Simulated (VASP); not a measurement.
# WS2 (P6_3/mmc) in VASP: notebook, part 2 of 3

VASP 6.6.1. The steps go on from the part before.

### 3 Single point, PBE+D3(BJ)

This run uses another cell than the first one, of 17.64 Å³/atom.

The input, INCAR:

```
SYSTEM = WS2
  PREC = Accurate
  ENCUT = 520
  EDIFF = 1E-7
  ISMEAR = -1
  SIGMA = 0.05
  LREAL = .FALSE.
  LASPH = .TRUE.
  NELM = 60
  ALGO = Normal
  ISIF = 2
  LWAVE = .FALSE.
  LCHARG = .TRUE.
  GGA = PE
  IVDW = 12
  LELF = .TRUE.
  LVHAR = .TRUE.
  NBANDS = 35
```

The input, KPOINTS:

```
regular mesh
0
G
  10 10 3
  0 0 0
```

The input, POSCAR:

```
WS2
1.0
    3.1586513021      0.0000000000      0.0000000000
   -1.5793256511      2.7354722693      0.0000000000
    0.0000000000      0.0000000000     12.2487204784
W S
2 4
Direct
    0.6666666667      0.3333333333      0.7500000000
    0.3333333333      0.6666666667      0.2500000000
    0.6666666667      0.3333333333      0.3785329080
    0.3333333333      0.6666666667      0.8785329080
    0.6666666667      0.3333333333      0.1214670920
    0.3333333333      0.6666666667      0.6214670920
```

Potentials or basis: VASP PAW PBE potentials, release 64 (W_sv, S).

On the command line:

```bash
cat potpaw_PBE.64/W_sv/POTCAR potpaw_PBE.64/S/POTCAR > POTCAR
mpirun -np 1 vasp_std > vasp.out
```

OUTCAR:

```text
SYSTEM = WS2
   PREC = Accurate
   ENCUT = 520
   EDIFF = 1E-7
   ISMEAR = -1
   LREAL = .FALSE.
   LASPH = .TRUE.
   NELM = 60
   ISIF = 2
   GGA = PE
   IVDW = 12
 IVDW          = 12

 ion  position               nearest neighbor table
   1  0.667  0.333  0.750-   4 2.41   6 2.41   4 2.41   6 2.41   4 2.41   6 2.41
   2  0.333  0.667  0.250-   3 2.41   5 2.41   3 2.41   5 2.41   3 2.41   5 2.41
   3  0.667  0.333  0.379-   2 2.41   2 2.41   2 2.41
   4  0.333  0.667  0.879-   1 2.41   1 2.41   1 2.41
   5  0.667  0.333  0.121-   2 2.41   2 2.41   2 2.41
   6  0.333  0.667  0.621-   1 2.41   1 2.41   1 2.41

  LATTYP: Found a hexagonal cell.
 ALAT       =     3.1586513021
 C/A-ratio  =     3.8778324376

  Lattice vectors:

 A1 = (   3.1586513021,   0.0000000000,   0.0000000000)
 A2 = (  -1.5793256511,   2.7354722693,   0.0000000000)
 A3 = (   0.0000000000,   0.0000000000,  12.2487204784)

Analysis of symmetry for initial positions (statically):
=====================================================================
 Subroutine PRICEL returns:
 Original cell was already a primitive cell.

 Routine SETGRP: Setting up the symmetry group for a
 hexagonal supercell.

 Subroutine GETGRP returns: Found 24 space group operations
 (whereof 12 operations were pure point group operations)
 out of a pool of 24 trial point group operations.

The static configuration has the point symmetry D_3d.
 The point group associated with its full space group is D_6h.

Analysis of symmetry for dynamics (positions and initial velocities):
=====================================================================
 Subroutine PRICEL returns:
 Original cell was already a primitive cell.

 Routine SETGRP: Setting up the symmetry group for a
[... 132 lines left out ...]
   IALGO  =     38    algorithm
   IMIX   =      4    mixing-type and parameters
     AMIX     =   0.40;   BMIX     =  1.00
     AMIX_MAG =   1.60;   BMIX_MAG =  1.00
  volume/ion in A,a.u.               =      17.64       119.03
  Fermi-wavevector in a.u.,A,eV,Ry     =   1.291817  2.441180 22.705287  1.668791
  Thomas-Fermi vector in A             =   2.423564
   LORBIT       =      0    0 simple, 1 ext, 2 COOP (PROOUT), +10 PAW based schemes
   GGA     = PE    functional components
   LHFCALC =     F    Hartree Fock is set to
   AEXX    =    0.0000 exact exchange contribution
   IVDW    =    12    specifies the selected vdW correction
   LEPSILON=     F    determine dielectric tensor
   LRPA    =     F    only Hartree local field effects (RPA)
 non-spin polarized calculation
  energy-cutoff  :      520.00
  volume of cell :      105.83
 maximum number of plane-waves:      2864
 NGX is ok and might be reduce to    24
   NGX = 11   NGY = 11   NGZ = 45

 number of electron      51.9999992 magnetization

 Free energy of the ion-electron system (eV)
  ---------------------------------------------------
  ext. energy  EPLUGINS =         0.00000000
  ---------------------------------------------------
  free energy    TOTEN  =       -47.22015742 eV

  energy without entropy =      -47.22015649  energy(sigma->0) =      -47.22015695

 E-fermi :   8.0121     XC(G=0): -11.0005

 val. band max:        7.5528136877   @ k =   0.0000   0.0000   0.0000
 cond. band min:       8.5793520248   @ k =   0.2000   0.2000   0.0000
 fundamental gap:      1.0265383371
 Fermi energy:         8.0121069220

 k-point     1 :       0.0000    0.0000    0.0000
  band No.  band energies     occupation
      1     -67.0754      2.00000
      2     -67.0754      2.00000
      3     -31.3287      2.00000
      4     -31.3287      2.00000
      5     -31.1554      2.00000
      6     -31.1554      2.00000
[... 901 lines left out ...]
     34      11.6209      0.00000
     35      12.5321      0.00000

 [... further k-points ...]

------------------------ aborting loop because EDIFF is reached ----------------------------------------

 Edisp (eV)   -2.57788

 E8    (eV) :    -1.0831

  FORCE on cell =-STRESS in cart. coord.  units (eV):
  Direction    XX          YY          ZZ          XY          YZ          ZX
  --------------------------------------------------------------------------------------
  -------------------------------------------------------------------------------------
  Total      -0.36561    -0.36561    -0.39464     0.00000    -0.00000     0.00000
  in kB      -5.53488    -5.53488    -5.97436     0.00000    -0.00000     0.00000
  external pressure =       -5.68 kB  Pullay stress =        0.00 kB

 VOLUME and BASIS-vectors are now :
 -----------------------------------------------------------------------------
  energy-cutoff  :      520.00
  volume of cell :      105.83
      direct lattice vectors                 reciprocal lattice vectors
     3.158651302  0.000000000  0.000000000     0.316590818  0.182783794  0.000000000
    -1.579325651  2.735472269  0.000000000     0.000000000  0.365567588  0.000000000
     0.000000000  0.000000000 12.248720478     0.000000000  0.000000000  0.081641181

 POSITION                                       TOTAL-FORCE (eV/Angst)
 -----------------------------------------------------------------------------------
      1.57933      0.91182      9.18654         0.000000      0.000000      0.000000
     -0.00000      1.82365      3.06218        -0.000000     -0.000000      0.000000
      1.57933      0.91182      4.63654         0.000000     -0.000000      0.002747
     -0.00000      1.82365     10.76090        -0.000000      0.000000      0.002747
      1.57933      0.91182      1.48782         0.000000     -0.000000     -0.002747
     -0.00000      1.82365      7.61218        -0.000000      0.000000     -0.002747
 -----------------------------------------------------------------------------------
    total drift:                               -0.000000      0.000000     -0.000000

  FREE ENERGIE OF THE ION-ELECTRON SYSTEM (eV)
  ---------------------------------------------------
  free  energy   TOTEN  =       -49.7980384329 eV

  energy  without entropy=      -49.7980375071  energy(sigma->0) =      -49.79803797
```

OSZICAR:

```text
N       E                     dE             d eps       ncg     rms          rms(c)
DAV:   1     0.512379607964E+03    0.51238E+03   -0.28443E+04  2112   0.149E+03
DAV:   2    -0.177201138999E+02   -0.53010E+03   -0.51262E+03  2262   0.409E+02
DAV:   3    -0.491570659166E+02   -0.31437E+02   -0.30915E+02  2452   0.960E+01
DAV:   4    -0.499034391743E+02   -0.74637E+00   -0.74258E+00  2376   0.153E+01
DAV:   5    -0.499183031285E+02   -0.14864E-01   -0.14858E-01  2387   0.231E+00    0.380E+01
DAV:   6    -0.475882522572E+02    0.23301E+01   -0.82330E+00  2235   0.193E+01    0.164E+01
DAV:   7    -0.473662386035E+02    0.22201E+00   -0.26833E+00  2105   0.850E+00    0.673E+00
DAV:   8    -0.472203249743E+02    0.14591E+00   -0.40605E-01  2224   0.441E+00    0.220E+00
DAV:   9    -0.472231619054E+02   -0.28369E-02   -0.52811E-02  2334   0.118E+00    0.119E+00
DAV:  10    -0.472207116466E+02    0.24503E-02   -0.27248E-02  2305   0.106E+00    0.414E-01
DAV:  11    -0.472201646974E+02    0.54695E-03   -0.47788E-03  2172   0.425E-01    0.194E-01
DAV:  12    -0.472201371928E+02    0.27505E-04   -0.19292E-04  2253   0.806E-02    0.835E-02
DAV:  13    -0.472201556466E+02   -0.18454E-04   -0.35595E-05  2183   0.347E-02    0.544E-02
DAV:  14    -0.472201582671E+02   -0.26205E-05   -0.24141E-05  2343   0.283E-02    0.356E-02
DAV:  15    -0.472201572450E+02    0.10221E-05   -0.39064E-06  2285   0.136E-02    0.185E-02
DAV:  16    -0.472201573316E+02   -0.86588E-07   -0.12626E-06  2085   0.448E-03    0.503E-03
DAV:  17    -0.472201574163E+02   -0.84677E-07   -0.13010E-07  1450   0.168E-03
   1 F= -.49798038E+02 E0= -.49798038E+02  d E =-.925803E-06
```

stdout:

```text
POSCAR found type information on POSCAR W S
 POSCAR found :  2 types and       6 ions
 scaLAPACK will be used
 LDA part: xc-table for (Slater+PW92), standard interpolation
 POSCAR, INCAR and KPOINTS ok, starting setup
 FFT: planning ... GRIDC
 FFT: planning ... GRID_SOFT
 FFT: planning ... GRID
 WAVECAR not read
 entering main loop
```

It took 92 s on 1 thread of Intel Xeon Platinum 8259CL at 2.50GHz (Skylake/Cascade Lake), shared host; peak memory 0.27 GiB.

What came out:

```
Free energy                : -49.7980 eV
Pressure                   : -0.6 GPa
Band gap on the k mesh     : 1.03 eV (least direct gap 2.15 eV)
Dispersion energy per atom : -0.430 eV
```

Forces on the atoms (eV/Å):
```
W    0.000  0.000  0.000
W    0.000  0.000  0.000
S    0.000  0.000  0.003
S    0.000  0.000  0.003
S    0.000  0.000 -0.003
S    0.000  0.000 -0.003
```

Levels at points of the mesh, in eV from the valence-band top:
| k point | band 24 | band 25 | band 26 | band 27 | band 28 | band 29 |
| --- | --- | --- | --- | --- | --- | --- |
| (0.00, 0.00, 0.00) | -1.47 | -1.23 | 0.00 | 2.28 | 2.28 | 2.30 |
| (0.50, 0.00, 0.00) | -1.77 | -1.73 | -1.53 | 2.30 | 2.35 | 2.57 |

Caveat: three body term missing; spin-orbit coupling is left out, which moves the levels of the heavy elements; an odd mesh through Γ misses points on the zone boundary, where band edges can lie.

### 4 Single point, PBE+D3(BJ)

This run uses another cell than the first one, of 18.24 Å³/atom.

The input, INCAR:

```
SYSTEM = WS2
PREC = Accurate
ENCUT = 520
EDIFF = 1E-6
ISMEAR = -1
SIGMA = 0.05
LREAL = .False.
LASPH = .True.
NELM = 80
ALGO = Normal
ISIF = 2
LWAVE = .False.
LCHARG = .False.
GGA = PE
IVDW = 12
NBANDS = 35
```

The input, KPOINTS:

```
Automatic mesh
0
Gamma
  10 10 3
  0 0 0
```

The input, POSCAR:

```
WS2
1.0
    3.1800000000      0.0000000000      0.0000000000
   -1.5900000000      2.7539607840      0.0000000000
    0.0000000000      0.0000000000     12.5000000000
W S
2 4
Direct
    0.6666666667      0.3333333333      0.7500000000
    0.3333333333      0.6666666667      0.2500000000
    0.6666666667      0.3333333333      0.3750000000
    0.3333333333      0.6666666667      0.8750000000
    0.6666666667      0.3333333333      0.1250000000
    0.3333333333      0.6666666667      0.6250000000
```

On the command line:

```bash
cat potpaw_PBE.64/W_sv/POTCAR potpaw_PBE.64/S/POTCAR > POTCAR
mpirun -np 1 vasp_std > vasp.out
```

It took 75 s on 1 thread of Intel Xeon Platinum 8259CL at 2.50GHz (Skylake/Cascade Lake), shared host; peak memory 0.27 GiB.

It converged, with:

```
Free energy                : -49.7676 eV
Pressure                   : -1.6 GPa
Largest force              : 0.138 eV/Å
Band gap on the k mesh     : 1.14 eV (least direct gap 2.09 eV)
Dispersion energy per atom : -0.414 eV
```

Forces in eV/Å, atoms in the order of the input:
```
W    0.000  0.000  0.000
W    0.000  0.000  0.000
S    0.000  0.000  0.138
S    0.000  0.000  0.138
S    0.000  0.000 -0.138
S    0.000  0.000 -0.138
```

Stress tensor (GPa, compression positive):
```
-2.16  0.00  0.00
 0.00 -2.16  0.00
 0.00  0.00 -0.37
```

Levels at points of the mesh, in eV from the valence-band top:
| k point | band 22 | band 23 | band 24 | band 25 | band 26 | band 27 | band 28 | band 29 | band 30 | band 31 |
| --- | --- | --- | --- | --- | --- | --- | --- | --- | --- | --- |
| (0.00, 0.00, 0.00) | -2.25 | -2.25 | -1.57 | -1.08 | 0.00 | 2.26 | 2.26 | 2.27 | 2.27 | 2.35 |
| (0.50, 0.00, 0.00) | -2.70 | -2.01 | -1.85 | -1.66 | -1.50 | 2.22 | 2.25 | 2.57 | 2.79 | 3.14 |

Caveat: three body term missing; spin-orbit coupling is left out, which moves the levels of the heavy elements; an odd mesh through Γ misses points on the zone boundary, where band edges can lie.

(Continued in part 3 of 3.)
